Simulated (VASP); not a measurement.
# AlGa3Sb4 (Amm2) in VASP: single point with PBEsol

Aim: the single point of AlGa3Sb4 with PBEsol.

All numbers are computed with VASP 6.6.1; they aren't measurements. Logs are shortened: lines on timing, memory, paths and dates and some standing lists are left out, and cuts for length are marked.

### Step 1. The cell of the first run

It takes space group Amm2 (No. 38, orthorhombic). The conventional cell has a = 4.330 Å, b = 8.662 Å, c = 12.249 Å, α = 90.00°, β = 90.00°, γ = 90.00°. Within 3.5 Å of Al (site symmetry mm2) lie 4 Sb at 2.66 Å. Within 3.5 Å of Ga (site symmetry m) lie 4 Sb at 2.65 Å. Within 3.5 Å of Ga (site symmetry mm2) lie 4 Sb at 2.65 Å. Within 3.5 Å of Sb (site symmetry m) lie 3 Ga at 2.65 Å and 1 Al at 2.66 Å. Sb (site symmetry mm2) has 4 Ga at 2.65 Å within 3.5 Å. Sb (site symmetry mm2) has 2 Ga at 2.65 Å and 2 Al at 2.66 Å within 3.5 Å.

### Step 2. Single point, PBEsol

INCAR

```
PREC     = Accurate       # precision mode
ENCUT    = 520            # plane-wave cutoff, eV
EDIFF    = 1E-6           # SCF threshold, eV
ISMEAR   = 0              # smearing method
SIGMA    = 0.01           # smearing width, eV
LREAL    = Auto         
LASPH    = T              # aspherical terms in the spheres
NELM     = 100            # most SCF steps
ALGO     = Normal         # electronic algorithm
ISIF     = 2              # what is computed and relaxed
LWAVE    = F              # write WAVECAR
LCHARG   = T              # write CHGCAR
GGA      = PS             # functional
LELF     = T              # ELF
LVHAR    = T            
NBANDS   = 76             # bands
```

KPOINTS

```
Automatic mesh
0
Gamma
  2 2 2
```

POSCAR

```
AlGa3Sb4
1.0
   -6.1241244041      6.1241244041      0.0000000000
   -6.1244764826     -0.0003520785      6.1242544919
    0.0003520785      6.1244764826      6.1242544919
Al Ga Sb
2 6 8
Direct
    0.0002134400     -0.0002134400     -0.0002134400
    0.5002134400     -0.0002134400     -0.0002134400
    0.0000051575      0.5001477493     -0.0001580642
    0.0000051575     -0.0001580642      0.5001477493
    0.5000051575      0.5001477493     -0.0001580642
    0.5000051575     -0.0001580642      0.5001477493
   -0.0001757878      0.5001757878      0.5001757878
    0.4998242122      0.5001757878      0.5001757878
    0.8746288809      0.8746842446      0.3760579936
    0.3746288809      0.8746842446      0.3760579936
    0.8749521358      0.3750478642      0.3750478642
    0.8757421352      0.8742578648      0.8742578648
    0.3749521358      0.3750478642      0.3750478642
    0.3757421352      0.8742578648      0.8742578648
    0.8746288809      0.3760579936      0.8746842446
    0.3746288809      0.3760579936      0.8746842446
```

Potentials or basis: VASP PAW PBE potentials, release 64 (Al, Ga_d, Sb).

The run is started by

```console
$ cat potpaw_PBE.64/Al/POTCAR potpaw_PBE.64/Ga_d/POTCAR potpaw_PBE.64/Sb/POTCAR > POTCAR
$ mpirun -np 1 vasp_std > vasp.out
```

OUTCAR:

```text
PREC = Accurate
   ENCUT = 520
   EDIFF = 1E-6
   ISMEAR = 0
   LREAL = Auto
   LASPH = T
   NELM = 100
   ISIF = 2
   GGA = PS

 ion  position               nearest neighbor table
   1  0.000  1.000  1.000-  14 2.66  12 2.66   9 2.66  15 2.66
   2  0.500  1.000  1.000-  12 2.66  14 2.66  10 2.66  16 2.66
   3  0.000  0.500  1.000-  12 2.65  16 2.65  15 2.65  11 2.65
   4  0.000  1.000  0.500-  12 2.65  10 2.65   9 2.65  11 2.65
   5  0.500  0.500  1.000-  14 2.65  15 2.65  16 2.65  13 2.65
   6  0.500  1.000  0.500-  14 2.65   9 2.65  10 2.65  13 2.65
[... 8 lines left out ...]
  15  0.875  0.376  0.875-   7 2.65   5 2.65   3 2.65   1 2.66
  16  0.375  0.376  0.875-   8 2.65   3 2.65   5 2.65   2 2.66

  LATTYP: Found a body centered orthorhombic cell.
 ALAT       =     8.6608197899
 B/A-ratio  =     1.0001149808
 C/A-ratio  =     1.4142436029

  Lattice vectors:

 A1 = (   6.1244764826,   0.0003520785,  -6.1242544919)
 A2 = (  -6.1244764826,  -0.0003520785,  -6.1242544919)
 A3 = (   0.0003520785,   6.1244764826,   6.1242544919)

Analysis of symmetry for initial positions (statically):
=====================================================================
 Subroutine PRICEL returns following result:

  LATTYP: Found a base centered orthorhombic cell.
 ALAT       =     8.6618156183
 B/A-ratio  =     1.4140810107
 C/A-ratio  =     0.4999425162

  Lattice vectors:

 A1 = (  -3.0624142806,  -3.0624142806,  -6.1242544919)
 A2 = (  -3.0624142806,  -3.0624142806,   6.1242544919)
 A3 = (  -3.0620622020,   3.0620622020,   0.0000000000)

   2 primitive cells build up your supercell.

 Routine SETGRP: Setting up the symmetry group for a
 body centered orthorhombic supercell.

 Subroutine GETGRP returns: Found  4 space group operations
 (whereof  4 operations were pure point group operations)
 out of a pool of  8 trial point group operations.

The static configuration has the point symmetry C_2v.

Analysis of symmetry for dynamics (positions and initial velocities):
=====================================================================
 Subroutine PRICEL returns following result:

  LATTYP: Found a base centered orthorhombic cell.
 ALAT       =     8.6618156183
 B/A-ratio  =     1.4140810107
 C/A-ratio  =     0.4999425162

  Lattice vectors:

 A1 = (  -3.0624142806,  -3.0624142806,  -6.1242544919)
 A2 = (  -3.0624142806,  -3.0624142806,   6.1242544919)
 A3 = (  -3.0620622020,   3.0620622020,   0.0000000000)

   2 primitive cells build up your supercell.

 Routine SETGRP: Setting up the symmetry group for a
 body centered orthorhombic supercell.

 Subroutine GETGRP returns: Found  4 space group operations
 (whereof  4 operations were pure point group operations)
 out of a pool of  8 trial point group operations.

The dynamic configuration has the point symmetry C_2v.

 Subroutine INISYM returns: Found  4 space group operations
 (whereof  4 operations are pure point group operations),
 and found     2 'primitive' translations

----------------------------------------------------------------------------------------

                                     Primitive cell

  volume of cell :     229.7160

  direct lattice vectors                    reciprocal lattice vectors
    -3.062414281 -3.062414281 -6.124254492    -0.081634938 -0.081634938 -0.081642590
    -3.062414281 -3.062414281  6.124254492    -0.081634938 -0.081634938  0.081642590
    -3.062062202  3.062062202  0.000000000    -0.163288649  0.163288649 -0.000000000

  length of vectors
     7.500883650  7.500883650  4.330409895     0.141400278  0.141400278  0.230925022

  position of ions in fractional coordinates (direct lattice)
     0.000213440  0.999786560  0.000000000
     0.000158064  0.500147749  0.500000000
     0.499852251  0.999841936  0.500000000
     0.499824212  0.500175788  0.000000000
     0.623942006  0.874684245  1.000000000
     0.624952136  0.375047864  0.500000000
     0.125742135  0.874257865  0.500000000
     0.125315755  0.376057994  1.000000000

  ion indices of the primitive-cell ions
   primitive index   ion index
                 1           1
                 2           3
                 3           4
                 4           7
                 5           9
                 6          11
                 7          12
                 8          15

----------------------------------------------------------------------------------------

 KPOINTS: Automatic mesh

Automatic generation of k-mesh.
 Grid dimensions read from file:
 generate k-points for:    2    2    2

 Generating k-lattice:

  Cartesian coordinates                     Fractional coordinates (reciprocal lattice)
    -0.040822162  0.040822162 -0.040821295     0.500000000  0.000000000  0.000000000
    -0.040817469 -0.040817469  0.040821295     0.000000000  0.500000000  0.000000000
     0.040817469  0.040817469  0.040821295     0.000000000  0.000000000  0.500000000

  Length of vectors
     0.070705558  0.070700139  0.070700139

  Shift w.r.t. Gamma in fractional coordinates (k-lattice)
     0.000000000  0.000000000  0.000000000

 Subroutine IBZKPT returns following result:
 ===========================================

 Found      5 irreducible k-points:

 Following reciprocal coordinates:
            Coordinates               Weight
  0.000000  0.000000  0.000000      1.000000
  0.500000  0.000000  0.000000      2.000000
  0.000000  0.500000  0.000000      2.000000
  0.500000  0.500000  0.000000      2.000000
  0.000000  0.500000  0.500000      1.000000
   k-points           NKPTS =      5   k-points in BZ     NKDIM =      5   number of bands    NBANDS=     76
   number of dos      NEDOS =    301   number of ions     NIONS =     16
   total plane-waves  NPLWV = 262144
   dimension x,y,z NGX =    64 NGY =   64 NGZ =   64
   dimension x,y,z NGXF=   128 NGYF=  128 NGZF=  128
   ions per type =               2   6   8
   NGX,Y,Z   is equivalent  to a cutoff of  12.28, 12.28, 12.28 a.u.
   NGXF,Y,Z  is equivalent  to a cutoff of  24.57, 24.57, 24.57 a.u.
 SYSTEM =  unknown system
   PREC   = accura    normal or accurate (medium, high low for compatibility)
   ISTART =      0    job   : 0-new  1-cont  2-samecut
   ICHARG =      2    charge: 1-file 2-atom 10-const
   ISPIN  =      1    spin polarized calculation?
   LNONCOLLINEAR =      F non collinear calculations
   LSORBIT =      F    spin-orbit coupling
   LASPH  =      T    aspherical Exc in radial PAW
   ENCUT  =  520.0 eV  38.22 Ry    6.18 a.u.  16.10 16.10 16.10*2*pi/ulx,y,z
   NELM   =    100;   NELMIN=  2; NELMDL= -5     # of ELM steps
   EDIFF  = 0.1E-05   stopping-criterion for ELM
   LREAL  =      T    real-space projection
   EDIFFG = 0.1E-04   stopping-criterion for IOM
   NSW    =      0    number of steps for IOM
   IBRION =     -1    ionic relax: 0-MD 1-quasi-New 2-CG
   NFREE  =      0    steps in history (QN), initial steepest desc. (CG)
   ISIF   =      2    stress and relaxation
   ISYM   =      2    0-nonsym 1-usesym 2-fastsym
   POTIM  = 0.5000    time-step for ionic-motion
   TEBEG  =    0.0;   TEEND  =   0.0 temperature during run
   PSTRESS=    0.0 pullay stress
   NELECT =     124.0000    total number of electrons
   NUPDOWN=      -1.0000    fix difference up-down
   EMIN   =  10.00;   EMAX   =-10.00  energy-range for DOS
   EFERMI =   0.00;   METHOD = LEGACY
   ISMEAR =     0;   SIGMA  =   0.01  broadening in eV -4-tet -1-fermi 0-gaus
   EFERMI_NEDOS =   21; number of points for ismear=-14 and -15
   IALGO  =     38    algorithm
   IMIX   =      4    mixing-type and parameters
     AMIX     =   0.40;   BMIX     =  1.00
     AMIX_MAG =   1.60;   BMIX_MAG =  1.00
  volume/ion in A,a.u.               =      28.71       193.77
  Fermi-wavevector in a.u.,A,eV,Ry     =   1.057974  1.999281 15.229124  1.119309
  Thomas-Fermi vector in A             =   2.193266
   LORBIT       =      0    0 simple, 1 ext, 2 COOP (PROOUT), +10 PAW based schemes
   GGA     = PS    functional components
   LHFCALC =     F    Hartree Fock is set to
   AEXX    =    0.0000 exact exchange contribution
   IVDW    =     0    specifies the selected vdW correction
   LEPSILON=     F    determine dielectric tensor
   LRPA    =     F    only Hartree local field effects (RPA)
 non-spin polarized calculation
 Gauss-broadening in eV      SIGMA  =   0.01
  energy-cutoff  :      520.00
  volume of cell :      459.43
 maximum number of plane-waves:     12390
   NGX = 33   NGY = 33   NGZ = 33

 number of electron     123.9999922 magnetization

 Free energy of the ion-electron system (eV)
  ---------------------------------------------------
  ext. energy  EPLUGINS =         0.00000000
  ---------------------------------------------------
  free energy    TOTEN  =       -65.13853741 eV

  energy without entropy =      -65.13853741  energy(sigma->0) =      -65.13853741

 E-fermi :   4.8523     XC(G=0):  -9.1219

 val. band max:        4.7590315131   @ k =   0.0000   0.0000   0.0000
 cond. band min:       4.9162950926   @ k =   0.0000   0.0000   0.0000
 fundamental gap:      0.1572635795
 Fermi energy:         4.8522717459

 k-point     1 :       0.0000    0.0000    0.0000
  band No.  band energies     occupation
      1     -10.2491      2.00000
      2     -10.2484      2.00000
      3     -10.2423      2.00000
      4     -10.2326      2.00000
      5     -10.2320      2.00000
      6     -10.2284      2.00000
[... 66 lines left out ...]
     73       6.0771      0.00000
     74       7.5677      0.00000

 k-point     2 :       0.5000    0.0000    0.0000
  band No.  band energies     occupation
      1     -10.2443      2.00000
      2     -10.2443      2.00000
      3     -10.2337      2.00000
      4     -10.2337      2.00000
      5     -10.2324      2.00000
      6     -10.2324      2.00000
[... 66 lines left out ...]
     73       8.3869      0.00000
     74       8.3872      0.00000

 k-point     3 :       0.0000    0.5000    0.0000
  band No.  band energies     occupation
      1     -10.2451      2.00000
      2     -10.2438      2.00000
      3     -10.2412      2.00000
      4     -10.2323      2.00000
      5     -10.2310      2.00000
      6     -10.2265      2.00000
[... 66 lines left out ...]
     73       8.4276      0.00000
     74       8.4325      0.00000

 k-point     4 :       0.5000    0.5000    0.0000
  band No.  band energies     occupation
      1     -10.2432      2.00000
      2     -10.2432      2.00000
      3     -10.2343      2.00000
      4     -10.2343      2.00000
      5     -10.2294      2.00000
      6     -10.2294      2.00000
[... 66 lines left out ...]
     73       8.8297      0.00000
     74       8.8297      0.00000

 k-point     5 :       0.0000    0.5000    0.5000
  band No.  band energies     occupation
      1     -10.2446      2.00000
      2     -10.2389      2.00000
      3     -10.2377      2.00000
      4     -10.2367      2.00000
      5     -10.2320      2.00000
      6     -10.2272      2.00000
[... 66 lines left out ...]
     73       8.7989      0.00000
     74       8.8004      0.00000
 [bands above 74 left out]

------------------------ aborting loop because EDIFF is reached ----------------------------------------

  FORCE on cell =-STRESS in cart. coord.  units (eV):
  Direction    XX          YY          ZZ          XY          YZ          ZX
  --------------------------------------------------------------------------------------
  -------------------------------------------------------------------------------------
  Total        0.9720064      0.9720064      0.9501165      0.0738315      0.0000000      0.0000000
  in kB        3.3896787      3.3896787      3.3133422      0.2574727      0.0000000      0.0000000
  external PRESSURE =       3.3642332 kB  Pullay stress =       0.0000000 kB

 VOLUME and BASIS-vectors are now :
 -----------------------------------------------------------------------------
  energy-cutoff  :      520.00
  volume of cell :      459.43
      direct lattice vectors                 reciprocal lattice vectors
    -6.124124404  6.124124404  0.000000000    -0.081644324  0.081644324 -0.081642590
    -6.124476483 -0.000352078  6.124254492    -0.081634938 -0.081634938  0.081642590
     0.000352078  6.124476483  6.124254492     0.081634938  0.081634938  0.081642590

 POSITION                                       TOTAL-FORCE (eV/Angst)
 -----------------------------------------------------------------------------------
     -6.12412      6.12412     12.24589        -0.000000      0.000000      0.001028
     -9.18619      9.18619     12.24589        -0.000000      0.000000      0.001028
     -3.06282      6.12336      9.18632         0.003687      0.003687     -0.004472
     -6.12336      3.06282      9.18632        -0.003687     -0.003687     -0.004472
     -6.12488      9.18543      9.18632         0.003687      0.003687     -0.004472
     -9.18543      6.12488      9.18632        -0.003687     -0.003687     -0.004472
[... 8 lines left out ...]
     -7.65919     10.71319      7.65986         0.006321      0.006321      0.005117
     -4.59712      7.65112      7.65986         0.006321      0.006321      0.005117
 -----------------------------------------------------------------------------------
    total drift:                                0.000003     -0.000002     -0.000867

  FREE ENERGIE OF THE ION-ELECTRON SYSTEM (eV)
  ---------------------------------------------------
  free  energy   TOTEN  =       -65.1385374096 eV

  energy  without entropy=      -65.1385374096  energy(sigma->0) =      -65.13853741
```

It took 5.5 min on 1 thread of AMD EPYC 7R13 (Zen 3), shared host; peak memory 0.57 GiB.

What came out:

```yaml
Free_energy: -65.1385 eV
Pressure: 0.3 GPa
Largest_force: 0.010 eV/Å
Band_gap_on_the_k_mesh: 0.16 eV
```

Forces in eV/Å, atoms in the order of the input:
```
Al   0.000  0.000  0.001
Al   0.000  0.000  0.001
Ga   0.004  0.004 -0.004
Ga  -0.004 -0.004 -0.004
Ga   0.004  0.004 -0.004
Ga  -0.004 -0.004 -0.004
Ga   0.000  0.000 -0.008
Ga   0.000  0.000 -0.008
Sb  -0.006 -0.006  0.005
Sb  -0.006 -0.006  0.005
Sb   0.000  0.000 -0.003
Sb   0.000  0.000  0.009
Sb   0.000  0.000 -0.003
Sb   0.000  0.000  0.009
Sb   0.006  0.006  0.005
Sb   0.006  0.006  0.005
```

Caveat: the k points lie up to 0.44 Å⁻¹ apart; the PAW data sets were made with another functional, which shifts forces and pressure a little; spin-orbit coupling is left out, which moves the levels of the heavy elements.
